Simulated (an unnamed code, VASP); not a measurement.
GaSi62: VASP beside the unnamed code

```
Si Ga
1.0
    10.86000    0.00000    0.00000
     0.00000   10.86000    0.00000
     0.00000    0.00000   10.86000
Si Ga
62 1
Direct
  0.49987 0.00210 0.00233
  0.62523 0.12659 0.12605
  0.74985 0.25152 0.99961
  0.87466 0.37556 0.12579
  0.74889 0.00213 0.25216
  0.87672 0.12433 0.37710
  0.99981 0.00095 0.00037
  0.12507 0.12510 0.12582
  0.24921 0.25049 0.00041
  0.37396 0.37585 0.12712
  0.49875 0.50131 0.99843
  0.62509 0.62515 0.12331
  0.74889 0.75152 0.99836
  0.87432 0.87615 0.12710
  0.24993 0.00022 0.25130
  0.37605 0.12073 0.37975
  0.49976 0.24858 0.25090
  0.62547 0.37262 0.37424
  0.74965 0.50062 0.24982
  0.87755 0.62479 0.37430
  0.49407 0.98906 0.50639
  0.62126 0.12099 0.62593
  0.74923 0.24814 0.50000
  0.87426 0.37589 0.62666
  0.75121 0.00238 0.75059
  0.87618 0.12688 0.87558
  0.99872 0.50037 0.99955
  0.12357 0.62501 0.12598
  0.24810 0.75042 0.00228
  0.37504 0.87519 0.12618
  0.99997 0.25024 0.25025
  0.12580 0.37358 0.37701
  0.24810 0.50136 0.25207
  0.37704 0.62612 0.37681
  0.50085 0.74933 0.24897
  0.62393 0.87312 0.37691
  0.00195 0.99905 0.50183
  0.12823 0.12197 0.62752
  0.25103 0.24839 0.50182
  0.37506 0.37506 0.62588
  0.50055 0.49692 0.49774
  0.62459 0.62553 0.61681
  0.75321 0.74969 0.49781
  0.87516 0.87517 0.62588
  0.25539 0.99518 0.74909
  0.37504 0.12481 0.87605
  0.49943 0.24939 0.75004
  0.62403 0.37583 0.87429
  0.74726 0.50303 0.74914
  0.87447 0.62627 0.87426
  0.00161 0.75047 0.25088
  0.12953 0.87397 0.37974
  0.00205 0.50099 0.50002
  0.12924 0.62893 0.62578
  0.26147 0.75620 0.50643
  0.00064 0.24956 0.74914
  0.12332 0.37405 0.87549
  0.24784 0.49907 0.75054
  0.36827 0.62582 0.87563
  0.62429 0.88193 0.87552
  0.00095 0.75084 0.74994
  0.12560 0.87525 0.87583
  0.49974 0.75042 0.74764
```

Alike in both runs: functional PBE; dispersion D3(BJ); k mesh 1 × 1 × 1; occupations gaussian, width 0.02 eV; collinear spin.

The unnamed code relaxed the structure, and its values are those at the end. VASP's run is a single point on that final structure, the one shown.

|  | VASP | unnamed code |
| --- | --- | --- |
| version | VASP 6.6.1 | unnamed code |
| potentials or method | VASP PAW PBE potentials, release 64 (Si, Ga_d) | scalar-relativistic, plane waves, PAW |
| plane-wave cutoff (eV) | 520 | 420 |
| valence electrons in the cell | 261 | 261 |

|  | VASP | unnamed code | unnamed code less VASP |
| --- | --- | --- | --- |
| net moment per atom (μB) | 0.02 | 0.02 | 0.000 |

The k mesh is coarse, so the values compare programs but aren't converged.

How long it took:

|  | VASP | unnamed code |
| --- | --- | --- |
| wall time | not given | 149 s |
| run on | 1 core | 4 threads |
| processor | Intel Xeon 8481C | Arm Neoverse V2 |
| launch command | `mpirun -np 1 vasp_gam > vasp.out` | `dft run input.yaml --threads 4 --pin off --max-ram 10240MiB --backend cpu --events-out ev --progress --plain --runs-dir out` |

Each run was timed once on a shared host, so it is rough. The unnamed code's time covers its whole relaxation, of 8 steps. The unnamed code was a development build. These times show the scale of the cost.
